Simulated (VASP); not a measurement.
# NiSb in VASP: further runs, part 2 of 2

VASP 6.6.1. The steps go on from the part before.

## Step 4: Single point, PBEsol, collinear spin, ferromagnetic start (atoms moved at random)

INCAR

```
PREC = Accurate ; ENCUT = 520
EDIFF = 1E-6 ; ISMEAR = -1
SIGMA = 0.05 ; LREAL = F
LASPH = T ; NELM = 150
ALGO = Fast ; ISIF = 2
LWAVE = F ; LCHARG = F
ISPIN = 2 ; MAGMOM = 0 0 1 1
LORBIT = 11 ; LMAXMIX = 4
GGA = PS ; NBANDS = 27
```

KPOINTS

```
Automatic mesh
0
Gamma
  8 8 5
```

POSCAR

```
NiSb
1.0
    3.9280000000      0.0000000000      0.0000000000
   -1.9640000000      3.4017477861      0.0000000000
    0.0000000000      0.0000000000      5.1200000000
Sb Ni
2 2
Direct
    0.6653170000      0.3352620000      0.7536850000
    0.3395280000      0.6669140000      0.2449290000
    0.0016720000      0.0146190000      0.5026020000
   -0.0027640000     -0.0034110000     -0.0048130000
```

Potentials or basis: VASP PAW PBE potentials, release 64 (Sb, Ni).

On the command line:

```
$ cat potpaw_PBE.64/Sb/POTCAR potpaw_PBE.64/Ni/POTCAR > POTCAR
$ mpirun -np 1 vasp_std > vasp.out
```

OUTCAR:

```text
PREC = Accurate
   ENCUT = 520
   EDIFF = 1E-6
   ISMEAR = -1
   LREAL = F
   LASPH = T
   NELM = 150
   ISIF = 2
   ISPIN = 2
   LORBIT = 11
   GGA = PS

 ion  position               nearest neighbor table
   1  0.665  0.335  0.754-   4 2.57   3 2.58   4 2.59   4 2.59   3 2.60   3 2.64   2 3.37   2 3.39
                             2 3.40   2 3.43   2 3.46   2 3.47
   2  0.340  0.667  0.245-   4 2.58   3 2.58   3 2.61   4 2.61   4 2.62   3 2.68   1 3.37   1 3.39
                             1 3.40   1 3.43   1 3.46   1 3.47
   3  0.002  0.015  0.503-   4 2.52   1 2.58   2 2.58   1 2.60   4 2.60   2 2.61   1 2.64   2 2.68

   4  0.997  0.997  0.995-   3 2.52   1 2.57   2 2.58   1 2.59   1 2.59   3 2.60   2 2.61   2 2.62

  LATTYP: Found a hexagonal cell.
 ALAT       =     3.9280000000
 C/A-ratio  =     1.3034623218

  Lattice vectors:

 A1 = (   3.9280000000,   0.0000000000,   0.0000000000)
 A2 = (  -1.9640000000,   3.4017477861,   0.0000000000)
 A3 = (   0.0000000000,   0.0000000000,   5.1200000000)

Analysis of symmetry for initial positions (statically):
=====================================================================
 Subroutine PRICEL returns:
 Original cell was already a primitive cell.

 Routine SETGRP: Setting up the symmetry group for a
 hexagonal supercell.

 Subroutine GETGRP returns: Found  1 space group operations
 (whereof  1 operations were pure point group operations)
 out of a pool of 24 trial point group operations.

The static configuration has the point symmetry C_1 .

Analysis of symmetry for dynamics (positions and initial velocities):
=====================================================================
 Subroutine PRICEL returns:
 Original cell was already a primitive cell.

 Routine SETGRP: Setting up the symmetry group for a
 hexagonal supercell.

 Subroutine GETGRP returns: Found  1 space group operations
 (whereof  1 operations were pure point group operations)
 out of a pool of 24 trial point group operations.

[... 168 lines left out ...]

 E-fermi :   9.8619     XC(G=0): -11.6619

 val. band max:        9.8608324395   @ k =  -0.1250   0.1250   0.0000
 cond. band min:       9.8832350758   @ k =  -0.3750   0.3750   0.0000
 fundamental gap:      0.0224026363
 Fermi energy:         9.8618970698

 spin component 1

 k-point     1 :       0.0000    0.0000    0.0000
  band No.  band energies     occupation
      1      -3.1229      1.00000
      2       1.4510      1.00000
      3       3.6220      1.00000
      4       5.9285      1.00000
      5       5.9436      1.00000
      6       6.7036      1.00000
[... 709 lines left out ...]
     26      22.9727      0.00000
     27      23.2967      0.00000

 [... further k-points ...]

 spin component 2

 k-point     1 :       0.0000    0.0000    0.0000
  band No.  band energies     occupation
      1      -3.1228      1.00000
      2       1.4511      1.00000
      3       3.6221      1.00000
      4       5.9285      1.00000
      5       5.9436      1.00000
      6       6.7034      1.00000
[... 709 lines left out ...]
     26      22.9728      0.00000
     27      23.2968      0.00000

 [... further k-points ...]

------------------------ aborting loop because EDIFF is reached ----------------------------------------

  FORCE on cell =-STRESS in cart. coord.  units (eV):
  Direction    XX          YY          ZZ          XY          YZ          ZX
  --------------------------------------------------------------------------------------
  -------------------------------------------------------------------------------------
  Total       -0.6934755     -0.6211289     -0.9501098      0.1760148      0.0002283     -0.0521104
  in kB      -16.2404539    -14.5461745    -22.2505534      4.1220788      0.0053464     -1.2203703
  external PRESSURE =     -17.6790606 kB  Pullay stress =       0.0000000 kB

 VOLUME and BASIS-vectors are now :
 -----------------------------------------------------------------------------
  energy-cutoff  :      520.00
  volume of cell :       68.41
      direct lattice vectors                 reciprocal lattice vectors
     3.928000000  0.000000000  0.000000000     0.254582485  0.146983266  0.000000000
    -1.964000000  3.401747786  0.000000000     0.000000000  0.293966532  0.000000000
     0.000000000  0.000000000  5.120000000     0.000000000  0.000000000  0.195312500

 POSITION                                       TOTAL-FORCE (eV/Angst)
 -----------------------------------------------------------------------------------
      1.95491      1.14048      3.85887        -0.008746      0.057827     -0.216424
      0.02385      2.26867      1.25404        -0.225617      0.099278      0.189120
     -0.02214      0.04973      2.57332         0.132600     -0.181374     -0.245102
      1.95984      3.39014      5.09536         0.101763      0.024269      0.272407
 -----------------------------------------------------------------------------------
    total drift:                               -0.000144      0.000506     -0.000096

  FREE ENERGIE OF THE ION-ELECTRON SYSTEM (eV)
  ---------------------------------------------------
  free  energy   TOTEN  =       -22.6602652201 eV

  energy  without entropy=      -22.6407622115  energy(sigma->0) =      -22.65051372

 total charge

# of ion       s       p       d       tot
------------------------------------------
    1        1.130   1.227   0.077   2.434
    2        1.133   1.217   0.074   2.424
    3        0.450   0.478   8.464   9.392
    4        0.458   0.502   8.469   9.430
--------------------------------------------------
tot          3.171   3.424  17.085  23.680

 magnetization (x)

# of ion       s       p       d       tot
------------------------------------------
    1       -0.000   0.000   0.000   0.000
    2       -0.000   0.000   0.000   0.000
    3       -0.000   0.000  -0.000  -0.000
    4       -0.000  -0.000  -0.000  -0.000
--------------------------------------------------
tot         -0.000   0.000  -0.000  -0.000
```

OSZICAR:

```text
N       E                     dE             d eps       ncg     rms          rms(c)
DAV:   1     0.174734413399E+03    0.17473E+03   -0.11636E+04 17520   0.112E+03
DAV:   2    -0.130491102409E+02   -0.18778E+03   -0.17574E+03 17786   0.255E+02
DAV:   3    -0.240160341745E+02   -0.10967E+02   -0.10604E+02 21094   0.735E+01
DAV:   4    -0.242550021139E+02   -0.23897E+00   -0.23834E+00 20191   0.100E+01
DAV:   5    -0.242629432227E+02   -0.79411E-02   -0.79405E-02 22908   0.192E+00    0.152E+01
RMM:   6    -0.277467008612E+02   -0.34838E+01   -0.24914E+01 20042   0.459E+01    0.206E+01
RMM:   7    -0.227166009673E+02    0.50301E+01   -0.77594E+00 18367   0.258E+01    0.296E+00
RMM:   8    -0.226753770893E+02    0.41224E-01   -0.24463E-01 17889   0.243E+00    0.152E+00
RMM:   9    -0.226869173155E+02   -0.11540E-01   -0.84744E-02 19919   0.246E+00    0.191E+00
RMM:  10    -0.226602185859E+02    0.26699E-01   -0.29841E-02 20216   0.155E+00    0.403E-01
RMM:  11    -0.226603355140E+02   -0.11693E-03   -0.25881E-03 22953   0.335E-01    0.153E-01
RMM:  12    -0.226602664791E+02    0.69035E-04   -0.55122E-04 21557   0.175E-01    0.792E-02
RMM:  13    -0.226602565849E+02    0.98943E-05   -0.21478E-04 22781   0.940E-02    0.410E-02
RMM:  14    -0.226602653706E+02   -0.87857E-05   -0.61966E-05 25813   0.469E-02    0.170E-02
RMM:  15    -0.226602652201E+02    0.15048E-06   -0.89759E-06 20629   0.166E-02
   1 F= -.22660265E+02 E0= -.22650514E+02  d E =-.195030E-01  mag=    -0.0006
```

It took 15 min on 1 thread of Oxide Virtual Turin-like, shared host; peak memory 0.5 GiB.

Results:

| Quantity | Value |
| --- | --- |
| Free energy | -22.6603 eV |
| Pressure | -1.8 GPa |
| Largest force | 0.332 eV/Å |
| Band gap on the k mesh | zero (filled and empty bands overlap) |
| Net moment | 0.00 μB per cell |
| Valence electrons inside the program's atomic spheres | Sb 2.43, 2.42; Ni 9.39, 9.43 |

Forces on the atoms (eV/Å):
```
Sb  -0.009  0.058 -0.216
Sb  -0.226  0.099  0.189
Ni   0.133 -0.181 -0.245
Ni   0.102  0.024  0.272
```

Stress tensor (GPa, compression positive):
```
-1.62  0.41 -0.12
 0.41 -1.45  0.00
-0.12  0.00 -2.23
```

Caveat: the cell differs from its parent crystal (atoms moved at random); the moments typed at the start vanished in this run; the PAW data sets were made with another functional, which shifts forces and pressure a little; spin-orbit coupling is left out, which moves the levels of the heavy elements.

## Step 5: Summary

```tsv
task	level	potentials or basis	fixed moment (μB)	cell	k mesh	cutoff (eV)	gap on the mesh (eV)	pressure (GPa)	moment (μB)
single point	PBE	VASP PAW PBE potentials, release 64 (Sb_d_GW, Ni_sv_GW)	3.0	as given, atomic positions A	7 × 7 × 5	690	-	11.3	3.00
relaxation of cell and atoms	BLYP	VASP PAW PBE potentials, release 64 (Sb, Ni)	-	relaxed, atomic positions A	6 × 6 × 4	600	none	0.0	0.00
single point	PBEsol	VASP PAW PBE potentials, release 64 (Sb, Ni)	-	as given, atomic positions B	8 × 8 × 5	520	none	-1.8	0.00
```

Alike in all rows: spin collinear, ferromagnetic start; smearing fermi-dirac 0.05 eV.

Caveats: spin-orbit coupling is left out, which moves the levels of the heavy elements; the moments typed at the start vanished in this run (at least some runs); the PAW data sets were made with another functional, which shifts forces and pressure a little (at least some runs); the cell stands under pressure (at least some runs); the total moment is fixed, so each spin has its own Fermi level and the state may be an excited one (at least some runs).

Total energies depend on the potentials used, so only differences within one code and one set of settings carry meaning.

The gap in the log of VASP goes by the Fermi energy; the results here count the filled bands.